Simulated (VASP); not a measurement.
A run of VASP 6.6.1:

INCAR

```
SYSTEM = AlN
ALGO = Normal
EDIFF = 1E-6
ENCUT = 600
GGA = PE
GGA_COMPAT = .False.
ISIF = 2
ISMEAR = 0
LASPH = .True.
LCHARG = .False.
LREAL = .False.
LWAVE = .False.
NBANDS = 16
NELM = 120
PREC = Accurate
SIGMA = 0.01
```

File KPOINTS:

```
k-points
0
Gamma
  10 10 6
  0 0 0
```

POSCAR

```
AlN
1.0
    3.1302062014      0.0000000289      0.0000000000
   -1.5651031257      2.7108380751      0.0000000000
    0.0000000000      0.0000000000      5.0180581704
Al N
2 2
Direct
    0.6666666666      0.3333333334      0.4992348500
    0.3333333332      0.6666666666      0.9992348499
    0.6666666666      0.3333333334      0.8807651499
    0.3333333332      0.6666666666      0.3807651500
```

Potentials or basis: VASP PAW PBE potentials, release 64 (Al, N).

The run is started by

```sh
$ cat potpaw_PBE.64/Al/POTCAR potpaw_PBE.64/N/POTCAR > POTCAR
$ mpirun -np 1 vasp_std > vasp.out
```

Hardware: 1 thread of Intel Xeon 8481C, with other jobs on the host.

How long does it take, and how much memory?

It took 38 s on 1 thread of Intel Xeon 8481C, on a shared host, peak memory 0.19 GiB. Counts: scf iterations 13, k points 56.
